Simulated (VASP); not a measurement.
# H6C2SO (P2_1/c) in VASP: single point with PBE+D3(BJ)

Aim: the single point of H6C2SO with PBE+D3(BJ).

Program: VASP 6.6.1. These are calculated values, not measurements. Logs are shortened: lines on timing, memory, paths and dates and some standing lists are left out, and cuts for length are marked.

## (1) The cell of the first run

Symmetry: P2_1/c, No. 14, monoclinic system. The conventional cell has a = 5.268 Å, b = 6.779 Å, c = 11.160 Å, α = 90.00°, β = 94.99°, γ = 90.00°. H (site symmetry 1) has 1 C at 1.10 Å within 1.5 Å. Within 1.5 Å of H (site symmetry 1) lie 1 C at 1.10 Å. H (site symmetry 1) has 1 C at 1.10 Å within 1.5 Å. H (site symmetry 1) has 1 C at 1.10 Å within 1.5 Å. Within 1.5 Å of H (site symmetry 1) lie 1 C at 1.10 Å. H (site symmetry 1) has 1 C at 1.10 Å within 1.5 Å. Within 1.5 Å of C (site symmetry 1) lie 3 H at 1.10 Å. Within 1.5 Å of C (site symmetry 1) lie 3 H at 1.10 Å.

## (2) Single point, PBE+D3(BJ)

INCAR

```
SYSTEM = H6C2SO
  ALGO = Normal
  EDIFF = 1E-6
  ENCUT = 520
  GGA = PE
  ISIF = 2
  ISMEAR = 0
  IVDW = 12
  LASPH = .TRUE.
  LCHARG = .FALSE.
  LREAL = Auto
  LWAVE = .FALSE.
  NBANDS = 78
  NELM = 60
  PREC = Accurate
  SIGMA = 0.1
```

KPOINTS

```
k-points
0
G
  4 4 2
  0 0 0
```

POSCAR

```
H6C2SO
1.0
    5.2677192244      0.0000000000     -0.0049661767
    0.0000000000      6.7785119335      0.0000000000
   -0.9598749427      0.0000000000     11.1188250845
H C S O
24 8 4 4
Direct
    0.2391727962      0.9201624376      0.0324482949
    0.7608272038      0.4201624376      0.4675517051
    0.7608272038      0.0798375624      0.9675517051
    0.2391727962      0.5798375624      0.5324482949
    0.2604914948      0.8082509883      0.1811724389
    0.7395085052      0.3082509883      0.3188275611
    0.7395085052      0.1917490117      0.8188275611
    0.2604914948      0.6917490117      0.6811724389
    0.5236723978      0.9510789880      0.1349426452
    0.4763276022      0.4510789880      0.3650573548
    0.4763276022      0.0489210120      0.8650573548
    0.5236723978      0.5489210120      0.6349426452
    0.2163493951      0.2956409176     -0.0015096063
    0.7836506049      0.7956409176      0.5015096063
    0.7836506049      0.7043590824      1.0015096063
    0.2163493951      0.2043590824      0.4984903937
    0.2269671946      0.4738446294      0.1195937568
    0.7730328054      0.9738446294      0.3804062432
    0.7730328054      0.5261553706      0.8804062432
    0.2269671946      0.0261553706      0.6195937568
    0.5027534351      0.3251176713      0.0986574245
    0.4972465649      0.8251176713      0.4013425755
    0.4972465649      0.6748823287      0.9013425755
    0.5027534351      0.1748823287      0.5986574245
    0.3156933961      0.9337158407      0.1268943221
    0.6843066039      0.4337158407      0.3731056779
    0.6843066039      0.0662841593      0.8731056779
    0.3156933961      0.5662841593      0.6268943221
    0.2934548201      0.3298042442      0.0906741139
    0.7065451799      0.8298042442      0.4093258861
    0.7065451799      0.6701957558      0.9093258861
    0.2934548201      0.1701957558      0.5906741139
    0.1826323557      0.1484370791      0.1930460509
    0.8173676443      0.6484370791      0.3069539491
    0.8173676443      0.8515629209      0.8069539491
    0.1826323557      0.3515629209      0.6930460509
    0.8945402084      0.1349382644      0.1670857833
    0.1054597916      0.6349382644      0.3329142167
    0.1054597916      0.8650617356      0.8329142167
    0.8945402084      0.3650617356      0.6670857833
```

Potentials or basis: VASP PAW PBE potentials, release 64 (H, C, S, O).

Launch:

```console
$ cat potpaw_PBE.64/H/POTCAR potpaw_PBE.64/C/POTCAR potpaw_PBE.64/S/POTCAR potpaw_PBE.64/O/POTCAR > POTCAR
$ mpirun -np 1 vasp_std > vasp.out
```

OUTCAR:

```text
SYSTEM = H6C2SO
   EDIFF = 1E-6
   ENCUT = 520
   GGA = PE
   ISIF = 2
   ISMEAR = 0
   IVDW = 12
   LASPH = .TRUE.
   LREAL = Auto
   NELM = 60
   PREC = Accurate
 IVDW          = 12

 ion  position               nearest neighbor table
   1  0.239  0.920  0.032-  25 1.10
   2  0.761  0.420  0.468-  26 1.10
   3  0.761  0.080  0.968-  27 1.10
   4  0.239  0.580  0.532-  28 1.10
   5  0.260  0.808  0.181-  25 1.10
   6  0.740  0.308  0.319-  26 1.10
[... 16 lines left out ...]
  23  0.497  0.675  0.901-  31 1.10
  24  0.503  0.175  0.599-  32 1.10
  25  0.316  0.934  0.127-   9 1.10   5 1.10   1 1.10  33 1.80
  26  0.684  0.434  0.373-  10 1.10   6 1.10   2 1.10  34 1.80
  27  0.684  0.066  0.873-  11 1.10   7 1.10   3 1.10  35 1.80
  28  0.316  0.566  0.627-  12 1.10   8 1.10   4 1.10  36 1.80
  29  0.293  0.330  0.091-  17 1.10  13 1.10  21 1.10  33 1.81
  30  0.707  0.830  0.409-  18 1.10  14 1.10  22 1.10  34 1.81
  31  0.707  0.670  0.909-  19 1.10  15 1.10  23 1.10  35 1.81
  32  0.293  0.170  0.591-  20 1.10  16 1.10  24 1.10  36 1.81
  33  0.183  0.148  0.193-  37 1.52  25 1.80  29 1.81
  34  0.817  0.648  0.307-  38 1.52  26 1.80  30 1.81
  35  0.817  0.852  0.807-  39 1.52  27 1.80  31 1.81
  36  0.183  0.352  0.693-  40 1.52  28 1.80  32 1.81
  37  0.895  0.135  0.167-  33 1.52
  38  0.105  0.635  0.333-  34 1.52
  39  0.105  0.865  0.833-  35 1.52
  40  0.895  0.365  0.667-  36 1.52

  LATTYP: Found a simple monoclinic cell.
 ALAT       =     5.2677215653
 B/A-ratio  =     1.2868014851
 C/A-ratio  =     2.1185972850
 COS(beta)  =    -0.0869481320

  Lattice vectors:

 A1 = (   5.2677192244,   0.0000000000,  -0.0049661767)
 A2 = (   0.0000000000,   6.7785119335,   0.0000000000)
 A3 = (  -0.9598749427,   0.0000000000,  11.1188250845)

Analysis of symmetry for initial positions (statically):
=====================================================================
 Subroutine PRICEL returns:
 Original cell was already a primitive cell.

 Routine SETGRP: Setting up the symmetry group for a
 simple monoclinic supercell.

 Subroutine GETGRP returns: Found  4 space group operations
 (whereof  2 operations were pure point group operations)
 out of a pool of  4 trial point group operations.

The static configuration has the point symmetry S_2 .
 The point group associated with its full space group is C_2h.

Analysis of symmetry for dynamics (positions and initial velocities):
=====================================================================
 Subroutine PRICEL returns:
 Original cell was already a primitive cell.

 Routine SETGRP: Setting up the symmetry group for a
 simple monoclinic supercell.

 Subroutine GETGRP returns: Found  4 space group operations
 (whereof  2 operations were pure point group operations)
 out of a pool of  4 trial point group operations.

The dynamic configuration has the point symmetry S_2 .
 The point group associated with its full space group is C_2h.

 Subroutine INISYM returns: Found  4 space group operations
 (whereof  2 operations are pure point group operations),
 and found     1 'primitive' translations

----------------------------------------------------------------------------------------

                                     Primitive cell

  volume of cell :     396.9909

  direct lattice vectors                    reciprocal lattice vectors
     5.267719224  0.000000000 -0.004966177     0.189850930  0.000000000  0.016389605
     0.000000000  6.778511933  0.000000000     0.000000000  0.147525004  0.000000000
    -0.959874943  0.000000000 11.118825084     0.000084796  0.000000000  0.089944881

  length of vectors
     5.267721565  6.778511933 11.160180606     0.190557064  0.147525004  0.089944920

  position of ions in fractional coordinates (direct lattice)
     0.239172796  0.920162438  0.032448295
     0.760827204  0.420162438  0.467551705
     0.760827204  0.079837562  0.967551705
     0.239172796  0.579837562  0.532448295
     0.260491495  0.808250988  0.181172439
     0.739508505  0.308250988  0.318827561
[... 32 lines left out ...]
     0.105459792  0.865061736  0.832914217
     0.894540208  0.365061736  0.667085783

  ion indices of the primitive-cell ions
   primitive index   ion index
                 1           1
                 2           2
                 3           3
                 4           4
                 5           5
                 6           6
[... 32 lines left out ...]
                39          39
                40          40

----------------------------------------------------------------------------------------

 KPOINTS: k-points

Automatic generation of k-mesh.
 Grid dimensions read from file:
 generate k-points for:    4    4    2

 Generating k-lattice:

  Cartesian coordinates                     Fractional coordinates (reciprocal lattice)
     0.047462732  0.000000000  0.004097401     0.250000000  0.000000000  0.000000000
     0.000000000  0.036881251  0.000000000     0.000000000  0.250000000  0.000000000
     0.000042398  0.000000000  0.044972440    -0.000000000  0.000000000  0.500000000

  Length of vectors
     0.047639266  0.036881251  0.044972460

  Shift w.r.t. Gamma in fractional coordinates (k-lattice)
     0.000000000  0.000000000  0.000000000

 Subroutine IBZKPT returns following result:
 ===========================================

 Found     18 irreducible k-points:

 Following reciprocal coordinates:
            Coordinates               Weight
  0.000000  0.000000  0.000000      1.000000
  0.250000  0.000000  0.000000      2.000000
  0.500000  0.000000  0.000000      1.000000
  0.000000  0.250000  0.000000      2.000000
  0.250000  0.250000  0.000000      4.000000
  0.500000  0.250000  0.000000      2.000000
[... 10 lines left out ...]
  0.250000  0.500000  0.500000      2.000000
  0.500000  0.500000  0.500000      1.000000
   k-points           NKPTS =     18   k-points in BZ     NKDIM =     18   number of bands    NBANDS=     78
   number of dos      NEDOS =    301   number of ions     NIONS =     40
   total plane-waves  NPLWV = 168000
   dimension x,y,z NGX =    40 NGY =   50 NGZ =   84
   dimension x,y,z NGXF=    80 NGYF=  100 NGZF=  168
   ions per type =              24   8   4   4
   NGX,Y,Z   is equivalent  to a cutoff of  12.62, 12.26, 12.51 a.u.
   NGXF,Y,Z  is equivalent  to a cutoff of  25.25, 24.53, 25.03 a.u.
 SYSTEM =  H6C2SO
   PREC   = accura    normal or accurate (medium, high low for compatibility)
   ISTART =      0    job   : 0-new  1-cont  2-samecut
   ICHARG =      2    charge: 1-file 2-atom 10-const
   ISPIN  =      1    spin polarized calculation?
   LNONCOLLINEAR =      F non collinear calculations
   LSORBIT =      F    spin-orbit coupling
   LASPH  =      T    aspherical Exc in radial PAW
   ENCUT  =  520.0 eV  38.22 Ry    6.18 a.u.   9.79 12.60 20.75*2*pi/ulx,y,z
   NELM   =     60;   NELMIN=  2; NELMDL= -5     # of ELM steps
   EDIFF  = 0.1E-05   stopping-criterion for ELM
   LREAL  =      T    real-space projection
   EDIFFG = 0.1E-04   stopping-criterion for IOM
   NSW    =      0    number of steps for IOM
   IBRION =     -1    ionic relax: 0-MD 1-quasi-New 2-CG
   NFREE  =      0    steps in history (QN), initial steepest desc. (CG)
   ISIF   =      2    stress and relaxation
   ISYM   =      2    0-nonsym 1-usesym 2-fastsym
   POTIM  = 0.5000    time-step for ionic-motion
   TEBEG  =    0.0;   TEEND  =   0.0 temperature during run
   PSTRESS=    0.0 pullay stress
   NELECT =     104.0000    total number of electrons
   NUPDOWN=      -1.0000    fix difference up-down
   EMIN   =  10.00;   EMAX   =-10.00  energy-range for DOS
   EFERMI =   0.00;   METHOD = LEGACY
   ISMEAR =     0;   SIGMA  =   0.10  broadening in eV -4-tet -1-fermi 0-gaus
   EFERMI_NEDOS =   21; number of points for ismear=-14 and -15
   IALGO  =     38    algorithm
   IMIX   =      4    mixing-type and parameters
     AMIX     =   0.40;   BMIX     =  1.00
     AMIX_MAG =   1.60;   BMIX_MAG =  1.00
  volume/ion in A,a.u.               =       9.92        66.98
  Fermi-wavevector in a.u.,A,eV,Ry     =   1.047512  1.979511 14.929426  1.097282
  Thomas-Fermi vector in A             =   2.182395
   LORBIT       =      0    0 simple, 1 ext, 2 COOP (PROOUT), +10 PAW based schemes
   GGA     = PE    functional components
   LHFCALC =     F    Hartree Fock is set to
   AEXX    =    0.0000 exact exchange contribution
   IVDW    =    12    specifies the selected vdW correction
   LEPSILON=     F    determine dielectric tensor
   LRPA    =     F    only Hartree local field effects (RPA)
 non-spin polarized calculation
 Gauss-broadening in eV      SIGMA  =   0.10
  energy-cutoff  :      520.00
  volume of cell :      396.99
 maximum number of plane-waves:     10740
 NGX is ok and might be reduce to    40
   NGX = 19   NGY = 25   NGZ = 41

 number of electron     104.0000010 magnetization

 Free energy of the ion-electron system (eV)
  ---------------------------------------------------
  ext. energy  EPLUGINS =         0.00000000
  ---------------------------------------------------
  free energy    TOTEN  =      -202.50770499 eV

  energy without entropy =     -202.50770499  energy(sigma->0) =     -202.50770499

 E-fermi :   0.1746     XC(G=0):  -7.7895

 val. band max:       -0.3201879586   @ k =   0.0000   0.0000   0.0000
 cond. band min:       3.8654841010   @ k =   0.0000   0.0000   0.0000
 fundamental gap:      4.1856720596
 Fermi energy:         0.1745549939

 k-point     1 :       0.0000    0.0000    0.0000
  band No.  band energies     occupation
      1     -20.3443      2.00000
      2     -20.3268      2.00000
      3     -20.2778      2.00000
      4     -20.2627      2.00000
      5     -14.6095      2.00000
      6     -14.5884      2.00000
[... 56 lines left out ...]
     63       5.8728      0.00000
     64       5.9919      0.00000

 k-point     2 :       0.2500    0.0000    0.0000
  band No.  band energies     occupation
      1     -20.3328      2.00000
      2     -20.3164      2.00000
      3     -20.2698      2.00000
      4     -20.2555      2.00000
      5     -14.7563      2.00000
      6     -14.6805      2.00000
[... 1128 lines left out ...]
     63       6.2751      0.00000
     64       6.2751      0.00000
 [bands above 64 left out]

------------------------ aborting loop because EDIFF is reached ----------------------------------------

 Edisp (eV)   -2.68037

 E8    (eV) :    -0.6867

  FORCE on cell =-STRESS in cart. coord.  units (eV):
  Direction    XX          YY          ZZ          XY          YZ          ZX
  --------------------------------------------------------------------------------------
  -------------------------------------------------------------------------------------
  Total      -1.55366    -1.17373    -1.09458     0.00000     0.00000     0.00927
  in kB      -6.27027    -4.73694    -4.41750     0.00000     0.00000     0.03742
  external pressure =       -5.14 kB  Pullay stress =        0.00 kB

 VOLUME and BASIS-vectors are now :
 -----------------------------------------------------------------------------
  energy-cutoff  :      520.00
  volume of cell :      396.99
      direct lattice vectors                 reciprocal lattice vectors
     5.267719224  0.000000000 -0.004966177     0.189850930  0.000000000  0.016389605
     0.000000000  6.778511933  0.000000000     0.000000000  0.147525004  0.000000000
    -0.959874943  0.000000000 11.118825084     0.000084796  0.000000000  0.089944881

 POSITION                                       TOTAL-FORCE (eV/Angst)
 -----------------------------------------------------------------------------------
      1.22875      6.23733      0.35960        -0.002734     -0.001155     -0.000422
      3.55903      2.84808      5.19485         0.002734     -0.001155      0.000422
      3.07910      0.54118     10.75426         0.002734      0.001155      0.000422
      0.74881      3.93044      5.91901        -0.002734      0.001155     -0.000422
      1.19829      5.47874      2.01313        -0.001298     -0.003516     -0.003110
      3.58949      2.08948      3.54132         0.001298     -0.003516      0.003110
[... 32 lines left out ...]
     -0.24396      5.86383      9.26050        -0.102076     -0.001801     -0.022696
      4.07187      2.47458      7.41277         0.102076     -0.001801      0.022696
 -----------------------------------------------------------------------------------
    total drift:                               -0.000000     -0.000000      0.000000

  FREE ENERGIE OF THE ION-ELECTRON SYSTEM (eV)
  ---------------------------------------------------
  free  energy   TOTEN  =      -205.1880700098 eV

  energy  without entropy=     -205.1880700098  energy(sigma->0) =     -205.18807001
```

It took 12 min on 1 thread of Intel Xeon Platinum 8488C (Sapphire Rapids), shared host; peak memory 0.64 GiB.

What came out:

| Item | Value |
| --- | --- |
| Free energy | -205.1881 eV |
| Pressure | -0.5 GPa |
| Largest force | 0.106 eV/Å |
| Band gap on the k mesh | 4.19 eV |
| Dispersion energy per atom | -0.067 eV |

Forces on the atoms (eV/Å):
```
H   -0.003 -0.001  0.000
H    0.003 -0.001  0.000
H    0.003  0.001  0.000
H   -0.003  0.001  0.000
H   -0.001 -0.004 -0.003
H    0.001 -0.004  0.003
H    0.001  0.004  0.003
H   -0.001  0.004 -0.003
H    0.015  0.006  0.008
H   -0.015  0.006 -0.008
H   -0.015 -0.006 -0.008
H    0.015 -0.006  0.008
H   -0.005 -0.018  0.004
H    0.005 -0.018 -0.004
H    0.005  0.018 -0.004
H   -0.005  0.018  0.004
H   -0.019 -0.001  0.019
H    0.019 -0.001 -0.019
H    0.019  0.001 -0.019
H   -0.019  0.001  0.019
H   -0.010 -0.009  0.002
H    0.010 -0.009 -0.002
H    0.010  0.009 -0.002
H   -0.010  0.009  0.002
C   -0.056  0.050  0.032
C    0.056  0.050 -0.032
C    0.056 -0.050 -0.032
C   -0.056 -0.050  0.032
C    0.007 -0.014  0.002
C   -0.007 -0.014 -0.002
C   -0.007  0.014 -0.002
C    0.007  0.014  0.002
S   -0.069 -0.013 -0.079
S    0.069 -0.013  0.079
S    0.069  0.013  0.079
S   -0.069  0.013 -0.079
O    0.102  0.002  0.023
O   -0.102  0.002 -0.023
O   -0.102 -0.002 -0.023
O    0.102 -0.002  0.023
```

Levels at points of the mesh, in eV from the valence-band top:
| k point | band 49 | band 50 | band 51 | band 52 | band 53 | band 54 | band 55 | band 56 |
| --- | --- | --- | --- | --- | --- | --- | --- | --- |
| (0.00, 0.00, 0.00) | -0.66 | -0.37 | -0.06 | 0.00 | 4.19 | 4.77 | 4.79 | 5.03 |
| (0.50, 0.00, 0.00) | -0.41 | -0.41 | -0.17 | -0.07 | 4.67 | 4.74 | 4.93 | 5.09 |
| (0.00, 0.50, 0.00) | -0.46 | -0.46 | -0.05 | -0.05 | 4.59 | 4.59 | 4.80 | 4.80 |
| (0.50, 0.50, 0.00) | -0.41 | -0.41 | -0.07 | -0.07 | 4.83 | 4.83 | 5.05 | 5.05 |
| (0.00, 0.00, 0.50) | -0.53 | -0.53 | -0.01 | -0.01 | 4.41 | 4.41 | 5.13 | 5.13 |
| (0.50, 0.00, 0.50) | -0.43 | -0.43 | -0.12 | -0.12 | 4.75 | 4.75 | 5.10 | 5.10 |
| (0.00, 0.50, 0.50) | -0.46 | -0.46 | -0.05 | -0.05 | 4.65 | 4.65 | 4.81 | 4.81 |
| (0.50, 0.50, 0.50) | -0.43 | -0.43 | -0.07 | -0.07 | 4.89 | 4.89 | 5.02 | 5.02 |

A k mesh can miss the band edges. A hybrid or GW would open this gap; PBE tends to underestimate it.
